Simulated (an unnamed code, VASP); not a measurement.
## Two plane-wave programs on Al2Pt

```
CELL_PARAMETERS angstrom
0.00000 2.92262 2.92262
2.92262 0.00000 2.92262
2.92262 2.92262 0.00000
ATOMIC_POSITIONS crystal
Pt 0.00000 0.00000 0.00000
Al 0.25000 0.25000 0.25000
Al 0.75000 0.75000 0.75000
```

Alike in both runs: task single point; functional r2SCAN; k mesh 10 × 10 × 10; no spin polarisation.

|  | VASP | unnamed code |
| --- | --- | --- |
| version | VASP 6.6.1 | unnamed code |
| potentials or method | VASP PAW PBE potentials, release 64 (Pt, Al), cutoff 550 eV | PAW plane waves |
| occupations | fermi-dirac, width 0.1 eV | fermi-dirac |
| valence electrons in the cell | 16 | 24 |

The unnamed code gave:

| Quantity | Value |
| --- | --- |
| pressure (GPa) | 4.6 |

Q: Which values does VASP return?

A: Pressure (GPa): 4.3.

VASP's potentials were made for PBE, not for r2SCAN. VASP's potentials hold 16 valence electrons a cell and the unnamed code's 24, so a difference there can come from the potentials and not from the codes.

Spin-orbit coupling is off throughout.
